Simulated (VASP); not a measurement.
# KBr (Pmma) in VASP: notebook, part 2 of 2

VASP 6.6.1.

## 3. Single point, LDA (atoms displaced along a vibrational mode, the cell strained)

File INCAR:

```
SYSTEM = KBr
  ALGO = Normal
  EDIFF = 1E-6
  ENCUT = 520
  ISIF = 2
  ISMEAR = 0
  LASPH = .TRUE.
  LCHARG = .FALSE.
  LREAL = .FALSE.
  LWAVE = .FALSE.
  NBANDS = 24
  NELM = 60
  PREC = Accurate
  SIGMA = 0.05
```

File KPOINTS:

```
k-points
0
G
  6 6 4
  0 0 0
```

File POSCAR:

```
KBr
1.0
    3.7982230815      0.0000000000      0.0000000000
    0.0000000000      3.7982230815      0.0000000000
    0.0000000000      0.0000000000      7.5964461630
K Br
2 2
Direct
    0.0000000000      0.0000000000      0.0000000000
    0.0000000000      0.0000000000      0.5000000000
    0.4709139306      0.5000000000      0.2500000000
    0.5290860694      0.5000000000      0.7500000000
```

Potentials or basis: VASP PAW LDA potentials, release 64 (K_sv, Br).

Launch:

```bash
$ cat potpaw_LDA.64/K_sv/POTCAR potpaw_LDA.64/Br/POTCAR > POTCAR
$ mpirun -np 1 vasp_std > vasp.out
```

OUTCAR:

```text
SYSTEM = KBr
   EDIFF = 1E-6
   ENCUT = 520
   ISIF = 2
   ISMEAR = 0
   LASPH = .TRUE.
   LREAL = .FALSE.
   NELM = 60
   PREC = Accurate

 ion  position               nearest neighbor table
   1  0.000  0.000  0.000-   3 3.23   4 3.23   3 3.23   4 3.23   2 3.80   2 3.80
   2  0.000  0.000  0.500-   3 3.23   4 3.23   3 3.23   4 3.23   1 3.80   1 3.80
   3  0.471  0.500  0.250-   1 3.23   2 3.23   1 3.23   2 3.23
   4  0.529  0.500  0.750-   1 3.23   2 3.23   1 3.23   2 3.23

  LATTYP: Found a simple tetragonal cell.
 ALAT       =     3.7982230815
 C/A-ratio  =     2.0000000000

  Lattice vectors:

[... 838 lines left out ...]

 [... further k-points ...]
[... 5 lines left out ...]
  --------------------------------------------------------------------------------------
  -------------------------------------------------------------------------------------
  Total        0.5558152      0.6022425      0.5667315      0.0000000      0.0000000      0.0000000
  in kB        8.1258654      8.8046200      8.2854575      0.0000000      0.0000000      0.0000000
  external PRESSURE =       8.4053143 kB  Pullay stress =       0.0000000 kB

 VOLUME and BASIS-vectors are now :
 -----------------------------------------------------------------------------
  energy-cutoff  :      520.00
  volume of cell :      109.59
      direct lattice vectors                 reciprocal lattice vectors
     3.798223082  0.000000000  0.000000000     0.263281008  0.000000000  0.000000000
     0.000000000  3.798223082  0.000000000     0.000000000  0.263281008  0.000000000
     0.000000000  0.000000000  7.596446163     0.000000000  0.000000000  0.131640504

 POSITION                                       TOTAL-FORCE (eV/Angst)
 -----------------------------------------------------------------------------------
      0.00000      0.00000      0.00000         0.000000      0.000000      0.000000
      0.00000      0.00000      3.79822         0.000000      0.000000      0.000000
      1.78864      1.89911      1.89911         0.130900      0.000000     -0.000000
      2.00959      1.89911      5.69733        -0.130900     -0.000000      0.000000
 -----------------------------------------------------------------------------------
    total drift:                                0.000000      0.000000      0.000000

  FREE ENERGIE OF THE ION-ELECTRON SYSTEM (eV)
  ---------------------------------------------------
  free  energy   TOTEN  =       -13.5319326538 eV

  energy  without entropy=      -13.5319326538  energy(sigma->0) =      -13.53193265
```

OSZICAR:

```text
N       E                     dE             d eps       ncg     rms          rms(c)
DAV:   1     0.240057046604E+03    0.24006E+03   -0.14417E+04  2304   0.121E+03
DAV:   2     0.506880608780E+01   -0.23499E+03   -0.21991E+03  2816   0.332E+02
DAV:   3    -0.134056660114E+02   -0.18474E+02   -0.18370E+02  3808   0.771E+01
DAV:   4    -0.138754384652E+02   -0.46977E+00   -0.46848E+00  3352   0.121E+01
DAV:   5    -0.138851008868E+02   -0.96624E-02   -0.96618E-02  3400   0.151E+00    0.549E+00
DAV:   6    -0.135917224926E+02    0.29338E+00   -0.39886E-01  2840   0.294E+00    0.403E+00
DAV:   7    -0.135334946661E+02    0.58228E-01   -0.29365E-01  3024   0.264E+00    0.152E+00
DAV:   8    -0.135320120756E+02    0.14826E-02   -0.69741E-02  3216   0.153E+00    0.267E-01
DAV:   9    -0.135319229397E+02    0.89136E-04   -0.15829E-03  3056   0.219E-01    0.115E-01
DAV:  10    -0.135319432268E+02   -0.20287E-04   -0.28081E-04  3488   0.818E-02    0.299E-02
DAV:  11    -0.135319321414E+02    0.11085E-04   -0.57525E-05  2960   0.354E-02    0.653E-03
DAV:  12    -0.135319326538E+02   -0.51238E-06   -0.35284E-06  3008   0.137E-02
   1 F= -.13531933E+02 E0= -.13531933E+02  d E =-.613273E-11
```

stdout:

```text
POSCAR found type information on POSCAR K Br
 POSCAR found :  2 types and       4 ions
 scaLAPACK will be used
 LDA part: xc-table for (Slater(with rela. corr.)+CA(PZ))
 , standard interpolation
 POSCAR, INCAR and KPOINTS ok, starting setup
 FFT: planning ... GRIDC
 FFT: planning ... GRID_SOFT
 FFT: planning ... GRID
 WAVECAR not read
 entering main loop
```

Wall time 3.1 min (1 thread of Intel Xeon 8259CL, shared host); peak memory 0.21 GiB.

Results:

| Item | Value |
| --- | --- |
| Free energy | -13.5319 eV |
| Pressure | 0.8 GPa |
| Largest force | 0.131 eV/Å |
| Band gap on the k mesh | 4.14 eV |

Forces in eV/Å, atoms in the order of the input:
```
K    0.000  0.000  0.000
K    0.000  0.000  0.000
Br   0.131  0.000  0.000
Br  -0.131  0.000  0.000
```

Levels at points of the mesh, in eV from the valence-band top:
```
           k point  band 12  band 13  band 14  band 15  band 16  band 17  band 18  band 19  band 20  band 21
(0.00, 0.00, 0.00)    -0.37    -0.37    -0.34    -0.33    -0.32     4.14     5.26     5.29     6.81     6.91
(0.50, 0.00, 0.00)    -1.81    -1.80    -0.39    -0.37     0.00     4.91     6.36     6.83     6.94     7.89
(0.00, 0.50, 0.00)    -1.80    -1.80    -0.38    -0.35     0.00     4.88     6.36     6.80     6.92     7.79
(0.50, 0.50, 0.00)    -2.03    -2.02    -1.80    -1.80    -0.01     4.88     6.37     7.50     7.55     7.57
(0.00, 0.00, 0.50)    -1.70    -0.35    -0.35    -0.34    -0.34     5.45     5.45     5.81     5.81     6.91
(0.50, 0.00, 0.50)    -2.26    -1.17    -1.17    -0.19    -0.19     5.99     5.99     6.77     6.77     8.65
(0.00, 0.50, 0.50)    -2.26    -1.19    -1.19    -0.18    -0.18     6.00     6.00     6.77     6.77     8.59
(0.50, 0.50, 0.50)    -1.91    -1.91    -1.91    -1.16    -1.16     5.94     5.94     7.56     7.56     7.66
```

Caveat: the cell differs from its parent crystal (atoms displaced along a vibrational mode, the cell strained). A k mesh can miss the band edges.
